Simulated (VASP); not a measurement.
P, 4 atoms in the cell. The cell holds a slab with vacuum, 4 atoms: a = 3.448 Å, b = 36.600 Å, c = 4.864 Å, α = 90.00°, β = 90.00°, γ = 90.00°.  This cell differs from its parent crystal: strain +0.050 along x and y, +0.050 along z.

```yaml
Program: VASP 6.6.1
Task: single point
Functional: r2SCAN
Potentials_or_basis: VASP PAW PBE potentials, release 64 (P)
Cutoff: 520 eV
k_mesh: 8 × 1 × 6
Occupations: gaussian, width 0.05 eV
Spin: no spin polarisation
Dipole_correction: no
Further_INCAR_settings: ALGO = Normal; EDIFF = 1e-06; NBANDS = 18
```

Potentials or basis: VASP PAW PBE potentials, release 64 (P).

Command:

```sh
$ cat potpaw_PBE.64/P/POTCAR > POTCAR
$ cp INCAR.step1 INCAR
$ mpirun -np 1 vasp_std > vasp.out
$ cp INCAR.step2 INCAR
$ mpirun -np 1 vasp_std > vasp.out
```

Hardware: 1 thread of Intel(R) Xeon(R) 6975P-C (Granite Rapids), on a shared host.

**Question.** How long does it take, and how much memory?

**Answer.** Wall time 10 min on 1 thread of Intel(R) Xeon(R) 6975P-C (Granite Rapids), on a shared host, peak memory 0.77 GiB. Counts: k points 20.
